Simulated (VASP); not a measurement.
# Rh (Fm-3m) in VASP: single point with PBEsol

Aim: the single point of Rh with PBEsol.

All numbers are computed with VASP 6.6.1; they aren't measurements. Logs are shortened: lines on timing, memory, paths and dates and some standing lists are left out, and cuts for length are marked.

## (1) The cell of the first run

Symmetry: Fm-3m, No. 225, cubic system. Conventional cell: a = 4.025 Å, b = 4.025 Å, c = 4.025 Å, α = 90.00°, β = 90.00°, γ = 90.00°. Rh (site symmetry m-3m) has 12 Rh at 2.85 Å within 3.7 Å.

## (2) Single point, PBEsol

INCAR

```
  PREC = Accurate
  ENCUT = 500
  EDIFF = 1E-6
  ISMEAR = -1
  SIGMA = 0.1
  LREAL = False
  LASPH = True
  NELM = 120
  ALGO = Normal
  ISIF = 2
  LWAVE = False
  LCHARG = False
  GGA = PS
  NBANDS = 14
  GGA_COMPAT = False
```

KPOINTS

```
regular mesh
0
Gamma
  12 12 12
```

POSCAR

```
Rh
1.0
    0.0000000000      2.0124790000      2.0124790000
    2.0124790000      0.0000000000      2.0124790000
    2.0124790000      2.0124790000      0.0000000000
Rh
1
Direct
    0.0000000000      0.0000000000      0.0000000000
```

Potentials or basis: VASP PAW PBE potentials, release 64 (Rh_pv).

The run is started by

```console
$ cat potpaw_PBE.64/Rh_pv/POTCAR > POTCAR
$ mpirun -np 1 vasp_std > vasp.out
```

OUTCAR:

```text
PREC = Accurate
   ENCUT = 500
   EDIFF = 1E-6
   ISMEAR = -1
   LREAL = False
   LASPH = True
   NELM = 120
   ISIF = 2
   GGA = PS

 ion  position               nearest neighbor table
   1  0.000  0.000  0.000-

  LATTYP: Found a face centered cubic cell.
 ALAT       =     4.0249580000

  Lattice vectors:

 A1 = (   0.0000000000,   2.0124790000,   2.0124790000)
 A2 = (   2.0124790000,   0.0000000000,   2.0124790000)
 A3 = (   2.0124790000,   2.0124790000,   0.0000000000)

Analysis of symmetry for initial positions (statically):
=====================================================================
 Subroutine PRICEL returns:
 Original cell was already a primitive cell.

 Routine SETGRP: Setting up the symmetry group for a
 face centered cubic supercell.

 Subroutine GETGRP returns: Found 48 space group operations
 (whereof 48 operations were pure point group operations)
 out of a pool of 48 trial point group operations.

The static configuration has the point symmetry O_h .

Analysis of symmetry for dynamics (positions and initial velocities):
=====================================================================
 Subroutine PRICEL returns:
 Original cell was already a primitive cell.

 Routine SETGRP: Setting up the symmetry group for a
 face centered cubic supercell.

 Subroutine GETGRP returns: Found 48 space group operations
 (whereof 48 operations were pure point group operations)
 out of a pool of 48 trial point group operations.

The dynamic configuration has the point symmetry O_h .

 Subroutine INISYM returns: Found 48 space group operations
 (whereof 48 operations are pure point group operations),
 and found     1 'primitive' translations

----------------------------------------------------------------------------------------

                                     Primitive cell

  volume of cell :      16.3014

  direct lattice vectors                    reciprocal lattice vectors
     0.000000000  2.012479000  2.012479000    -0.248449797  0.248449797  0.248449797
     2.012479000  0.000000000  2.012479000     0.248449797 -0.248449797  0.248449797
     2.012479000  2.012479000  0.000000000     0.248449797  0.248449797 -0.248449797

  length of vectors
     2.846075096  2.846075096  2.846075096     0.430327672  0.430327672  0.430327672

  position of ions in fractional coordinates (direct lattice)
     0.000000000  0.000000000  0.000000000

  ion indices of the primitive-cell ions
   primitive index   ion index
                 1           1

----------------------------------------------------------------------------------------

 KPOINTS: regular mesh

Automatic generation of k-mesh.
 Grid dimensions read from file:
 generate k-points for:   12   12   12

 Generating k-lattice:

  Cartesian coordinates                     Fractional coordinates (reciprocal lattice)
    -0.020704150  0.020704150  0.020704150     0.083333333  0.000000000  0.000000000
     0.020704150 -0.020704150  0.020704150     0.000000000  0.083333333  0.000000000
     0.020704150  0.020704150 -0.020704150     0.000000000  0.000000000  0.083333333

  Length of vectors
     0.035860639  0.035860639  0.035860639

  Shift w.r.t. Gamma in fractional coordinates (k-lattice)
     0.000000000  0.000000000  0.000000000

 Subroutine IBZKPT returns following result:
 ===========================================

 Found     72 irreducible k-points:

 Following reciprocal coordinates:
            Coordinates               Weight
  0.000000  0.000000  0.000000      1.000000
  0.083333  0.000000  0.000000      8.000000
  0.166667  0.000000  0.000000      8.000000
  0.250000  0.000000  0.000000      8.000000
  0.333333  0.000000  0.000000      8.000000
  0.416667  0.000000  0.000000      8.000000
[... 16 lines left out ...]
  0.500000  0.166667  0.000000     24.000000
 -0.416667  0.166667  0.000000     24.000000
 [... further k-points ...]
   k-points           NKPTS =     72   k-points in BZ     NKDIM =     72   number of bands    NBANDS=     14
   number of dos      NEDOS =    301   number of ions     NIONS =      1
   total plane-waves  NPLWV =  13824
   dimension x,y,z NGX =    24 NGY =   24 NGZ =   24
   dimension x,y,z NGXF=    48 NGYF=   48 NGZF=   48
   ions per type =               1
   NGX,Y,Z   is equivalent  to a cutoff of  14.02, 14.02, 14.02 a.u.
   NGXF,Y,Z  is equivalent  to a cutoff of  28.04, 28.04, 28.04 a.u.
 SYSTEM =  unknown system
   PREC   = accura    normal or accurate (medium, high low for compatibility)
   ISTART =      0    job   : 0-new  1-cont  2-samecut
   ICHARG =      2    charge: 1-file 2-atom 10-const
   ISPIN  =      1    spin polarized calculation?
   LNONCOLLINEAR =      F non collinear calculations
   LSORBIT =      F    spin-orbit coupling
   LASPH  =      T    aspherical Exc in radial PAW
   ENCUT  =  500.0 eV  36.75 Ry    6.06 a.u.   5.19  5.19  5.19*2*pi/ulx,y,z
   NELM   =    120;   NELMIN=  2; NELMDL= -5     # of ELM steps
   EDIFF  = 0.1E-05   stopping-criterion for ELM
   LREAL  =      F    real-space projection
   EDIFFG = 0.1E-04   stopping-criterion for IOM
   NSW    =      0    number of steps for IOM
   IBRION =     -1    ionic relax: 0-MD 1-quasi-New 2-CG
   NFREE  =      0    steps in history (QN), initial steepest desc. (CG)
   ISIF   =      2    stress and relaxation
   ISYM   =      2    0-nonsym 1-usesym 2-fastsym
   POTIM  = 0.5000    time-step for ionic-motion
   TEBEG  =    0.0;   TEEND  =   0.0 temperature during run
   PSTRESS=    0.0 pullay stress
   NELECT =      15.0000    total number of electrons
   NUPDOWN=      -1.0000    fix difference up-down
   EMIN   =  10.00;   EMAX   =-10.00  energy-range for DOS
   EFERMI =   0.00;   METHOD = LEGACY
   ISMEAR =    -1;   SIGMA  =   0.10  broadening in eV -4-tet -1-fermi 0-gaus
   EFERMI_NEDOS =   21; number of points for ismear=-14 and -15
   IALGO  =     38    algorithm
   IMIX   =      4    mixing-type and parameters
     AMIX     =   0.40;   BMIX     =  1.00
     AMIX_MAG =   1.60;   BMIX_MAG =  1.00
  volume/ion in A,a.u.               =      16.30       110.01
  Fermi-wavevector in a.u.,A,eV,Ry     =   1.592321  3.009050 34.497374  2.535485
  Thomas-Fermi vector in A             =   2.690724
   LORBIT       =      0    0 simple, 1 ext, 2 COOP (PROOUT), +10 PAW based schemes
   GGA     = PS    functional components
   LHFCALC =     F    Hartree Fock is set to
   AEXX    =    0.0000 exact exchange contribution
   IVDW    =     0    specifies the selected vdW correction
   LEPSILON=     F    determine dielectric tensor
   LRPA    =     F    only Hartree local field effects (RPA)
 non-spin polarized calculation
  energy-cutoff  :      500.00
  volume of cell :       16.30
 maximum number of plane-waves:       432
 NGX is ok and might be reduce to    24
   NGX = 11   NGY = 11   NGZ = 11

 number of electron      14.9999999 magnetization

 Free energy of the ion-electron system (eV)
  ---------------------------------------------------
  ext. energy  EPLUGINS =         0.00000000
  ---------------------------------------------------
  free energy    TOTEN  =        -7.80307696 eV

  energy without entropy =       -7.74352795  energy(sigma->0) =       -7.77330245

 E-fermi :   8.8655     XC(G=0): -13.1490

 val. band max:        8.8554109680   @ k =   0.4167   0.0000   0.0000
 cond. band min:       8.9164187993   @ k =   0.3333   0.1667   0.0000
 fundamental gap:      0.0610078312
 Fermi energy:         8.8655358060

 k-point     1 :       0.0000    0.0000    0.0000
  band No.  band energies     occupation
      1     -37.1663      2.00000
      2     -37.1663      2.00000
      3     -37.1663      2.00000
      4       2.0501      2.00000
      5       6.5110      2.00000
      6       6.5110      2.00000
      7       6.5110      2.00000
      8       8.1202      1.99884
      9       8.1202      1.99884
     10      24.8077      0.00000
     11      29.3159      0.00000
     12      29.3159      0.00000
     13      29.3159      0.00000
     14      29.7435      0.00000

 k-point     2 :       0.0833    0.0000    0.0000
  band No.  band energies     occupation
      1     -37.1937      2.00000
      2     -37.1701      2.00000
      3     -37.1701      2.00000
      4       2.2872      2.00000
      5       6.4228      2.00000
      6       6.5939      2.00000
      7       6.5939      2.00000
      8       8.0806      1.99922
      9       8.0806      1.99922
     10      25.0709      0.00000
     11      27.9518      0.00000
     12      29.6031      0.00000
     13      29.6031      0.00000
     14      29.7458      0.00000

 k-point     3 :       0.1667    0.0000    0.0000
  band No.  band energies     occupation
      1     -37.2684      2.00000
      2     -37.1807      2.00000
      3     -37.1807      2.00000
      4       2.9348      2.00000
      5       6.2582      2.00000
      6       6.7628      2.00000
      7       6.7628      2.00000
      8       8.0515      1.99942
      9       8.0515      1.99942
     10      25.0530      0.00000
     11      26.0678      0.00000
     12      29.7458      0.00000
     13      30.3577      0.00000
     14      30.3577      0.00000
[... 324 lines left out ...]
 k-point    23 :       0.5000    0.1667    0.0000
  band No.  band energies     occupation
      1     -37.5277      2.00000
      2     -37.2831      2.00000
      3     -37.2472      2.00000
      4       4.5713      2.00000
      5       6.0228      2.00000
      6       7.0632      2.00000
      7       7.1005      2.00000
      8       9.3441      0.01656
      9      11.9257      0.00000
     10      16.5652      0.00000
     11      24.2738      0.00000
     12      26.4677      0.00000
     13      26.9535      0.00000
     14      29.7489      0.00000

 k-point    24 :      -0.4167    0.1667    0.0000
  band No.  band energies     occupation
      1     -37.5312      2.00000
      2     -37.2964      2.00000
      3     -37.2389      2.00000
      4       4.6197      2.00000
      5       6.0333      2.00000
      6       6.9963      2.00000
      7       7.2992      2.00000
      8       9.0733      0.22260
      9      12.4359      0.00000
     10      16.1143      0.00000
     11      23.7488      0.00000
     12      26.4508      0.00000
     13      27.4627      0.00000
     14      29.7480      0.00000

 [... further k-points ...]
[... 5 lines left out ...]
  --------------------------------------------------------------------------------------
  -------------------------------------------------------------------------------------
  Total       -3.4256486     -3.4256486     -3.4256486     -0.0000000     -0.0000000      0.0000000
  in kB     -336.6893114   -336.6893114   -336.6893114     -0.0000000     -0.0000000      0.0000000
  external PRESSURE =    -336.6893114 kB  Pullay stress =       0.0000000 kB

 VOLUME and BASIS-vectors are now :
 -----------------------------------------------------------------------------
  energy-cutoff  :      500.00
  volume of cell :       16.30
      direct lattice vectors                 reciprocal lattice vectors
     0.000000000  2.012479000  2.012479000    -0.248449797  0.248449797  0.248449797
     2.012479000  0.000000000  2.012479000     0.248449797 -0.248449797  0.248449797
     2.012479000  2.012479000  0.000000000     0.248449797  0.248449797 -0.248449797

 POSITION                                       TOTAL-FORCE (eV/Angst)
 -----------------------------------------------------------------------------------
      0.00000      0.00000      0.00000        -0.000000     -0.000000      0.000000
 -----------------------------------------------------------------------------------
    total drift:                               -0.000000     -0.000000     -0.000000

  FREE ENERGIE OF THE ION-ELECTRON SYSTEM (eV)
  ---------------------------------------------------
  free  energy   TOTEN  =        -7.8030769560 eV

  energy  without entropy=       -7.7435279514  energy(sigma->0) =       -7.77330245
```

Wall time 18 s (1 thread of Intel Xeon 8259CL, shared host); peak memory 0.15 GiB.

What came out:

- Free energy: -7.8031 eV
- Pressure: -33.7 GPa

Caveat: the PAW data sets were made with another functional, which shifts forces and pressure a little.
